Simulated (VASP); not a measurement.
Input of a VASP 6.6.1 run:

File INCAR:

```
PREC = Accurate ; ENCUT = 500
EDIFF = 1E-6 ; ISMEAR = 0
SIGMA = 0.2 ; LREAL = F
LASPH = T ; NELM = 120
ALGO = Normal ; ISIF = 2
LWAVE = F ; LCHARG = F
GGA = PE ; NBANDS = 42
GGA_COMPAT = F
```

KPOINTS

```
Automatic mesh
0
Gamma
  4 4 3
```

Contents of POSCAR:

```
Ge2As
1.0
    4.9474705156      0.0000000000      0.0000000000
   -2.4737352578      4.2846351510      0.0000000000
    0.0000000000      0.0000000000      5.5477564811
Ge As
4 2
Direct
    0.3333333333      0.6666666667      0.7500000000
    0.6666666667      0.3333333333      0.2500000000
    0.0000000000      0.0000000000      0.0000000000
    0.0000000000      0.0000000000      0.5000000000
    0.3333333333      0.6666666667      0.2500000000
    0.6666666667      0.3333333333      0.7500000000
```

Potentials or basis: VASP PAW PBE potentials, release 64 (Ge_d, As).

The run is started by

```sh
$ cat potpaw_PBE.64/Ge_d/POTCAR potpaw_PBE.64/As/POTCAR > POTCAR
$ mpirun -np 1 vasp_std > vasp.out
```

**Question.** Estimate the pressure.

**Answer.** 0.3 GPa.

**Question.** Estimate the band gap on the k mesh.

**Answer.** Zero (bands 33 and 34 overlap by 1.79 eV).

Stress tensor (GPa, compression positive):
```
0.44 0.00 0.00
0.00 0.44 0.00
0.00 0.00 0.00
```

Caveat: the k points lie up to 0.38 Å⁻¹ apart, too coarse for converged energies and pressures of a metal.

Cost: the PBE single point behind this (6 atoms in its input) took 40 s of wall time on one MPI rank of Intel Xeon 8481C. The host was shared with other jobs, which can slow a run.
